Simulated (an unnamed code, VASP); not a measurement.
**Ge: VASP beside the unnamed code**

Contents of POSCAR:

```
Ge
1.0
    4.0642124333      0.0000000000      0.0000000000
   -2.0321062167      3.5197111833      0.0000000000
    0.0000000000      0.0000000000      6.3847785004
Ge
4
Direct
    0.6666666667      0.3333333333      0.0629010000
    0.3333333333      0.6666666667      0.5629010000
    0.6666666667      0.3333333333      0.4370990000
    0.3333333333      0.6666666667      0.9370990000
```

File INCAR.step1:

```
SYSTEM = Ge
PREC     = Accurate       ! precision mode
ENCUT    = 550            ! plane-wave cutoff, eV
ISMEAR   = -1             ! smearing method
SIGMA    = 0.15           ! smearing width, eV
LREAL    = .False.        ! projectors in reciprocal space
LASPH    = .True.         ! aspherical terms in the spheres
NELM     = 120            ! most SCF steps
NBANDS   = 36             ! bands
GGA      = PE             ! functional
ALGO     = Normal         ! electronic algorithm
EDIFF    = 1E-5           ! SCF threshold, eV
LWAVE    = .True.         ! write WAVECAR
LCHARG   = .False.        ! write CHGCAR
GGA_COMPAT= .False.
```

INCAR.step2

```
SYSTEM = Ge
PREC     = Accurate       ! precision mode
ENCUT    = 550            ! plane-wave cutoff, eV
EDIFF    = 1E-6           ! SCF threshold, eV
ISMEAR   = -1             ! smearing method
SIGMA    = 0.15           ! smearing width, eV
LREAL    = .False.        ! projectors in reciprocal space
LASPH    = .True.         ! aspherical terms in the spheres
NELM     = 120            ! most SCF steps
ALGO     = Normal         ! electronic algorithm
ISIF     = 2              ! what is computed and relaxed
LWAVE    = .False.        ! write WAVECAR
LCHARG   = .False.        ! write CHGCAR
METAGGA  = R2SCAN         ! meta-GGA
LMIXTAU  = .True.       
NBANDS   = 36             ! bands
ISTART   = 1            
GGA_COMPAT= .False.
```

File KPOINTS:

```
Automatic mesh
0
Gamma
  10 10 6
  0 0 0
```

Input for the unnamed code:

```yaml
crystal:
  lattice:
    - [4.064212433333333, 0.0, 0.0]
    - [-2.0321062166666666, 3.519711183333333, 0.0]
    - [0.0, 0.0, 6.384778500403118]
  atoms:
    - { symbol: Ge, position: [0.6666666666666666, 0.3333333333333333, 0.062901] }
    - { symbol: Ge, position: [0.3333333333333333, 0.6666666666666666, 0.562901] }
    - { symbol: Ge, position: [0.6666666666666666, 0.3333333333333333, 0.437099] }
    - { symbol: Ge, position: [0.3333333333333333, 0.6666666666666666, 0.937099] }
basis:
  ecutwfc: 520.0
kpoints:
  mp_grid:
    grid: [10, 10, 6]
hamiltonian:
  xc: r2scan
scf:
  occupations:
    method: fermi_dirac
    width: 0.15
output:
  stress: true
```

Alike in both runs: task single point; functional r2SCAN; k mesh 10 × 10 × 6; occupations fermi-dirac, width 0.15 eV; no spin polarisation.

```csv
,VASP,unnamed code
version,VASP 6.6.1,unnamed code
potentials or method,"VASP PAW PBE potentials, release 64 (Ge_d), cutoff 550 eV","plane waves, PAW"
valence electrons in the cell,56,56
```

|  | VASP | unnamed code | unnamed code less VASP |
| --- | --- | --- | --- |
| pressure (GPa) | 0.4 | 0.4 | -0.07 |
| traceless stress, the component that is largest in VASP (GPa) | 6.58 | 6.57 | -0.003 |

VASP's potentials were made for PBE, not for r2SCAN.
